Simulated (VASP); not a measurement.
# Nb3N in VASP: relaxation of the atoms with PBE

Aim: the relaxation of the atoms of Nb3N with PBE.

Program: VASP 6.6.1. These are calculated values, not measurements. Logs are shortened: lines on timing, memory, paths and dates and some standing lists are left out, and cuts for length are marked.

### 1 The cell of the first run

The cell holds a slab with vacuum, 4 atoms: a = 2.983 Å, b = 2.983 Å, c = 19.745 Å, α = 90.00°, β = 90.00°, γ = 90.00°.

### 2 Relaxation of the atoms, PBE

INCAR

```
  PREC = Accurate
  ENCUT = 520
  EDIFF = 1E-6
  ISMEAR = 0
  SIGMA = 0.1
  LREAL = F
  LASPH = T
  NELM = 100
  ALGO = Normal
  ISIF = 2
  LWAVE = F
  LCHARG = F
  LDIPOL = T
  IDIPOL = 3
  DIPOL = 0.5 0.5 0.355
  GGA = PE
  IBRION = 2
  NSW = 36
  EDIFFG = -0.025
```

KPOINTS

```
Automatic mesh
0
Gamma
  9 9 1
```

POSCAR

```
Nb3N
1.0
    2.9829001615      0.0000000000      0.0000000000
    0.0000000000      2.9829001615      0.0000000000
    0.0000000000      0.0000000000     19.7446861459
Nb N
3 1
Selective dynamics
Direct
    0.5000000000      0.5000000000      0.2025861526  F F F
    0.0000000000      0.0000000000      0.3100743693  F F F
    0.5000000000      0.5000000000      0.4175648114  F F F
    0.8333333333      0.8333333333      0.4884699648  F F T
```

Potentials or basis: VASP PAW PBE potentials, release 64 (Nb_sv, N).

The run is started by

```
$ cat potpaw_PBE.64/Nb_sv/POTCAR potpaw_PBE.64/N/POTCAR > POTCAR
$ mpirun -np 1 vasp_std > vasp.out
```

OUTCAR:

```text
PREC = Accurate
   ENCUT = 520
   EDIFF = 1E-6
   ISMEAR = 0
   LREAL = F
   LASPH = T
   NELM = 100
   ISIF = 2
   GGA = PE
   IBRION = 2
   NSW = 36
   EDIFFG = -0.025

 ion  position               nearest neighbor table
   1  0.500  0.500  0.203-   2 2.99   2 2.99   2 2.99   2 2.99
   2  0.000  0.000  0.310-   1 2.99   1 2.99   1 2.99   1 2.99   3 2.99   3 2.99   3 2.99   3 2.99

   3  0.500  0.500  0.418-   4 1.98   2 2.99   2 2.99   2 2.99   2 2.99
   4  0.833  0.833  0.488-   3 1.98

  LATTYP: Found a simple tetragonal cell.
 ALAT       =     2.9829001615
 C/A-ratio  =     6.6192916547

  Lattice vectors:

 A1 = (   2.9829001615,   0.0000000000,   0.0000000000)
 A2 = (   0.0000000000,   2.9829001615,   0.0000000000)
 A3 = (   0.0000000000,   0.0000000000,  19.7446861459)

Analysis of symmetry for initial positions (statically):
=====================================================================
 Subroutine PRICEL returns:
 Original cell was already a primitive cell.

 Routine SETGRP: Setting up the symmetry group for a
 simple tetragonal supercell.

 Subroutine GETGRP returns: Found  2 space group operations
 (whereof  2 operations were pure point group operations)
 out of a pool of 16 trial point group operations.

The static configuration has the point symmetry C_1h.

Analysis of symmetry for dynamics (positions and initial velocities):
=====================================================================
 Subroutine PRICEL returns:
 Original cell was already a primitive cell.

 Routine SETGRP: Setting up the symmetry group for a
 simple tetragonal supercell.

 Subroutine GETGRP returns: Found  2 space group operations
 (whereof  2 operations were pure point group operations)
 out of a pool of 16 trial point group operations.

The dynamic configuration has the point symmetry C_1h.

Analysis of constrained symmetry for selective dynamics:
=====================================================================
 Subroutine PRICEL returns:
 Original cell was already a primitive cell.

 Routine SETGRP: Setting up the symmetry group for a
 simple tetragonal supercell.

 Subroutine GETGRP returns: Found  2 space group operations
 (whereof  2 operations were pure point group operations)
 out of a pool of 16 trial point group operations.

The constrained configuration has the point symmetry C_1h.

 Subroutine INISYM returns: Found  2 space group operations
 (whereof  2 operations are pure point group operations),
 and found     1 'primitive' translations

[... 118 lines left out ...]
  volume/ion in A,a.u.               =      43.92       296.39
  Fermi-wavevector in a.u.,A,eV,Ry     =   1.031929  1.950063 14.488538  1.064878
  Thomas-Fermi vector in A             =   2.166102
   LORBIT       =      0    0 simple, 1 ext, 2 COOP (PROOUT), +10 PAW based schemes
   GGA     = PE    functional components
   LHFCALC =     F    Hartree Fock is set to
   AEXX    =    0.0000 exact exchange contribution
   IVDW    =     0    specifies the selected vdW correction
   LEPSILON=     F    determine dielectric tensor
   LRPA    =     F    only Hartree local field effects (RPA)
 conjugate gradient relaxation of ions
 non-spin polarized calculation
 Gauss-broadening in eV      SIGMA  =   0.10
  energy-cutoff  :      520.00
  volume of cell :      175.68
 maximum number of plane-waves:      4765
 NGX is ok and might be reduce to    24

 dipolmoment           0.000000      0.000000     -0.036000 electrons x Angstroem

--------------------------------------- Ionic step        1  -------------------------------------------

 number of electron      44.0000007 magnetization

 Free energy of the ion-electron system (eV)
  ---------------------------------------------------
  ext. energy  EPLUGINS =         0.00000000
  ---------------------------------------------------
  free energy    TOTEN  =       -35.48383681 eV

  energy without entropy =      -35.45953923  energy(sigma->0) =      -35.47168802

------------------------ aborting loop because EDIFF is reached ----------------------------------------

  FORCE on cell =-STRESS in cart. coord.  units (eV):
  Direction    XX          YY          ZZ          XY          YZ          ZX
  --------------------------------------------------------------------------------------
  -------------------------------------------------------------------------------------
  Total       -5.4389800     -5.4389800     -3.8967935     -0.9665879     -0.9224790     -0.9224797
  in kB      -49.6021353    -49.6021353    -35.5377804     -8.8150393     -8.4127778     -8.4127842
  external PRESSURE =     -44.9140170 kB  Pullay stress =       0.0000000 kB
[... 63 lines left out ...]
--------------------------------------- Ionic step        3  -------------------------------------------

 number of electron      44.0000006 magnetization

 dipolmoment           0.000000      0.000000      0.079457 electrons x Angstroem

 Free energy of the ion-electron system (eV)
  ---------------------------------------------------
  ext. energy  EPLUGINS =         0.00000000
  ---------------------------------------------------
  free energy    TOTEN  =       -36.34187429 eV

  energy without entropy =      -36.31818187  energy(sigma->0) =      -36.33002808

 E-fermi :   0.7043     XC(G=0):  -5.3198

 val. band max:        0.6881852641   @ k =  -0.1111   0.4444   0.0000
 cond. band min:       0.7061602832   @ k =   0.4444   0.1111   0.0000
 fundamental gap:      0.0179750191
 Fermi energy:         0.7043390922

 k-point     1 :       0.0000    0.0000    0.0000
  band No.  band energies     occupation
      1     -54.5766      2.00000
      2     -54.3625      2.00000
      3     -54.0691      2.00000
      4     -30.9888      2.00000
      5     -30.6418      2.00000
      6     -30.4782      2.00000
[... 685 lines left out ...]
     25       3.4727      0.00000
     26       3.5287      0.00000

 [... further k-points ...]

------------------------ aborting loop because EDIFF is reached ----------------------------------------

 vacuum level on the upper side and lower side of the slab       (xc-potential included)         0.564        -1.029

  FORCE on cell =-STRESS in cart. coord.  units (eV):
  Direction    XX          YY          ZZ          XY          YZ          ZX
  --------------------------------------------------------------------------------------
  -------------------------------------------------------------------------------------
  Total       -1.1688051     -1.1688051      1.8391139      2.8249114      3.0336738      3.0336751
  in kB      -10.6592097    -10.6592097     16.7722580     25.7624848     27.6663451     27.6663570
  external PRESSURE =      -1.5153871 kB  Pullay stress =       0.0000000 kB
[... 19 lines left out ...]
  FREE ENERGIE OF THE ION-ELECTRON SYSTEM (eV)
  ---------------------------------------------------
  free  energy   TOTEN  =       -36.3418742949 eV

  energy  without entropy=      -36.3181818667  energy(sigma->0) =      -36.33002808

 reached required accuracy - stopping structural energy minimisation

 vacuum level on the upper side and lower side of the slab         6.265         4.608
```

Wall time 13 min (1 thread of Intel Xeon 8481C, shared host); peak memory 0.34 GiB.

What came out:

```
Free energy               : -36.3419 eV
Energy gained by relaxing : 214.5 meV/atom
Ionic steps               : 3
Band gap on the k mesh    : zero (bands 22 and 23 overlap by 0.41 eV)
```

Step by step:
| step | energy change (eV) | largest force on free atoms (eV/Å) | pressure (GPa) |
| --- | --- | --- | --- |
| 1 | 0.0000 | 3.8868 | -4.49 |
| 2 | -0.6074 | 2.4386 | -2.70 |
| 3 | -0.8580 | 0.0209 | -0.15 |

Final structure:
```
CELL_PARAMETERS angstrom
2.98290 0.00000 0.00000
0.00000 2.98290 0.00000
0.00000 0.00000 19.74469
ATOMIC_POSITIONS crystal
Nb 0.50000 0.50000 0.20259
Nb 0.00000 0.00000 0.31007
Nb 0.50000 0.50000 0.41756
N 0.83333 0.83333 0.46923
```

Levels at points of the mesh, in eV from the Fermi level:
```tsv
k point	band 19	band 20	band 21	band 22	band 23	band 24	band 25	band 26
(0.00, 0.00, 0.00)	-2.65	-1.11	-0.64	0.37	0.40	0.76	1.53	1.64
```
